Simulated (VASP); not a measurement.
## LaHg: electric field gradients with LDA

Crystal: LaHg.

```
CELL_PARAMETERS angstrom
3.86400 0.00000 0.00000
0.00000 3.86400 0.00000
0.00000 0.00000 3.86400
ATOMIC_POSITIONS crystal
La 0.50000 0.50000 0.50000
Hg 0.00000 0.00000 0.00000
```

```
Program                : VASP 6.6.1
Task                   : electric field gradients
Functional             : LDA
Potentials or basis    : VASP PAW LDA potentials, release 64 (La, Hg)
Cutoff                 : 400 eV
k mesh                 : 9 × 9 × 9
Occupations            : fermi-dirac, width 0.05 eV
Spin                   : no spin polarisation
Dipole correction      : no
Further INCAR settings : ALGO = Normal; EDIFF = 1e-08; NBANDS = 18
```

| Item | Value |
| --- | --- |
| Pressure | -2.8 GPa |
| Band gap on the k mesh | zero (an odd number of electrons rules out a gap without spin polarisation) |
| Largest electric field gradient by atom | under 0.05 V/Å² on every atom |

Levels at points of the mesh, in eV from the Fermi level:
```csv
k point,band 8,band 9,band 10,band 11,band 12,band 13,band 14,band 15
"(0.00, 0.00, 0.00)",-7.15,-7.15,-7.01,-0.05,-0.05,1.33,1.33,1.33
```

Wall time 13 s on 1 thread of Intel Xeon 8481C, with other jobs on the host, peak memory 0.17 GiB.

Caveat: spin-orbit coupling is left out, which moves the levels of the heavy elements.
